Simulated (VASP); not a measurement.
Set up this calculation in VASP 6.6.1, as the native input.

- Task: single point
- Functional: PBE
- Potentials or basis: VASP PAW PBE potentials, release 64 (Nd_3, Cd, C), 4f in core
- Cutoff: 600 eV
- k mesh: 6 × 6 × 6
- Occupations: gaussian, width 0.2 eV
- Spin: no spin polarisation
- Dipole correction: no
- Further INCAR settings: ALGO = Normal; EDIFF = 1e-06; NBANDS = 29

The structure of Nd2CdC2 lies in POSCAR:

```
Nd2CdC2
1.0
   -1.9066827580      1.9066827580      6.8058499042
    1.9066827580     -1.9066827580      6.8058499042
    1.9066827580      1.9066827580     -6.8058499042
Nd Cd C
2 1 2
Direct
    0.3407959224      0.3407959224      0.0000000000
    0.6592040776      0.6592040776      0.0000000000
    0.0000000000      0.0000000000      0.0000000000
    0.1601105211      0.1601105211      0.0000000000
    0.8398894789      0.8398894789      0.0000000000
```

The cell was generated, and may not be a known phase.

These files were run (other wordings do the same):

INCAR

```
PREC = Accurate ; ENCUT = 600
EDIFF = 1E-6 ; ISMEAR = 0
SIGMA = 0.2 ; LREAL = F
LASPH = T ; NELM = 200
ALGO = Normal ; ISIF = 2
LWAVE = F ; LCHARG = F
GGA = PE ; NBANDS = 29
GGA_COMPAT = F ; LMAXMIX = 6
```

KPOINTS

```
Automatic mesh
0
Gamma
  6 6 6
```

Potentials or basis: VASP PAW PBE potentials, release 64 (Nd_3, Cd, C), 4f in core.

Command:

```console
$ cat potpaw_PBE.64/Nd_3/POTCAR potpaw_PBE.64/Cd/POTCAR potpaw_PBE.64/C/POTCAR > POTCAR
$ mpirun -np 1 vasp_std > vasp.out
```

It gave:

| Quantity | Value |
| --- | --- |
| Pressure | 0.6 GPa |
| Largest force | 0.054 eV/Å |
| Band gap on the k mesh | zero (bands 21 and 22 overlap by 0.97 eV) |

Caveat: spin-orbit coupling is left out, which moves the levels of the heavy elements; the 4f electrons are frozen in the core, so they carry no moment and show no levels.

Wall time 8.6 min on 1 thread of Intel(R) Xeon(R) Platinum 8175M CPU @ 2.50GHz (Skylake/Cascade Lake), on a shared host, peak memory 0.53 GiB.
